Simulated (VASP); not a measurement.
A run of VASP 6.6.1 is set up as follows.

File INCAR:

```
SYSTEM = Ge
PREC     = Accurate       ! precision mode
ENCUT    = 520            ! plane-wave cutoff, eV
EDIFF    = 1E-7           ! SCF threshold, eV
ISMEAR   = -1             ! smearing method
SIGMA    = 0.05           ! smearing width, eV
LREAL    = .False.        ! projectors in reciprocal space
LASPH    = .True.         ! aspherical terms in the spheres
NELM     = 100            ! most SCF steps
ALGO     = Normal         ! electronic algorithm
ISIF     = 2              ! what is computed and relaxed
LWAVE    = .False.        ! write WAVECAR
LCHARG   = .True.         ! write CHGCAR
GGA      = PE             ! functional
LELF     = .True.         ! ELF
LVHAR    = .True.       
NBANDS   = 21             ! bands
```

KPOINTS

```
regular mesh
0
Gamma
  11 11 11
  0 0 0
```

POSCAR

```
Ge
1.0
    0.0000000000      2.9092252936      2.9092252936
    2.9092252936      0.0000000000      2.9092252936
    2.9092252936      2.9092252936      0.0000000000
Ge
2
Direct
    0.0000000000      0.0000000000      0.0000000000
    0.2500000000      0.2500000000      0.2500000000
```

Potentials or basis: VASP PAW PBE potentials, release 64 (Ge_d).

The run is started by

```bash
$ cat potpaw_PBE.64/Ge_d/POTCAR > POTCAR
$ mpirun -np 1 vasp_std > vasp.out
```

Q: Predict the band gap on the k mesh.

A: Zero (band 14 reaches 4.21 eV, above the bottom of band 15 at 4.17 eV).

Q: Estimate the pressure.

A: -1.7 GPa.

Run time: the PBE single point behind this (2 atoms in its input) took 21 s (wall time) on one MPI rank of Intel Xeon 6975P-C (Granite Rapids). The host was shared with other jobs.
